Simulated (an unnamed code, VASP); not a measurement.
Ag in VASP and in the unnamed code

Contents of INCAR:

```
PREC = Accurate ; ENCUT = 520
EDIFF = 1E-6 ; ISMEAR = 1
SIGMA = 0.01 ; LREAL = F
LASPH = T ; NELM = 60
ALGO = Normal ; ISIF = 2
LWAVE = F ; LCHARG = F
GGA = CA ; NBANDS = 12
```

The input KPOINTS:

```
Automatic mesh
0
Gamma
  13 13 13
```

POSCAR

```
Ag
1.0
    0.0000000000      1.9996579419      1.9996579419
    1.9996579419      0.0000000000      1.9996579419
    1.9996579419      1.9996579419      0.0000000000
Ag
1
Direct
    0.0000000000      0.0000000000      0.0000000000
```

Input for the unnamed code:

```yaml
crystal:
  lattice:
    - [0.0, 1.9996579419, 1.9996579419]
    - [1.9996579419, 0.0, 1.9996579419]
    - [1.9996579419, 1.9996579419, 0.0]
  atoms:
    - { symbol: Ag, position: [0.0, 0.0, 0.0] }
hamiltonian:
  xc: lda
  pseudopotentials:
    kind: paw
    paw:
      Ag: "pseudopotentials/Ag.paw"
basis:
  ecutwfc: 420
  fft_grid_basis: typed
kpoints:
  mp_grid: { grid: [13, 13, 13], shift: [0, 0, 0] }
magnetization:
  spin_polarized: false
scf:
  occupations: { method: methfessel_paxton, width: 0.01 }
  lower_state_search: "off"
output:
  stress: true
```

Alike in both runs: task single point; functional LDA; k mesh 13 × 13 × 13; occupations methfessel-paxton of order 1, width 0.01 eV; no spin polarisation.

|  | VASP | unnamed code |
| --- | --- | --- |
| version | VASP 6.6.1 | unnamed code |
| potentials or method | VASP PAW LDA potentials, release 64 (Ag), cutoff 520 eV | plane waves (420 eV) with PAW, scalar-relativistic |
| valence electrons in the cell | 11 | 19 |

|  | VASP | unnamed code | unnamed code less VASP |
| --- | --- | --- | --- |
| pressure (GPa) | 0.1 | -0.1 | -0.14 |

LDA's correlation is that of Perdew and Zunger in VASP and of Perdew and Wang (1992) in the unnamed code. VASP's potentials hold 11 valence electrons a cell and the unnamed code's 19, so a difference there can come from the potentials and not from the codes.

How long it took:

- unnamed code: 0.62 s of wall time on 2 threads of an Intel Xeon 6975P-C (Granite Rapids), started by `dft run input.yaml --threads 2 --pin off --max-ram 5120MiB --backend cpu --events-out ev --progress --plain --runs-dir out`.

Each time is that of a single run on a shared host, so it is rough. A run may also have computed things that aren't shown. The unnamed code was a development build. These times show the scale of the cost.
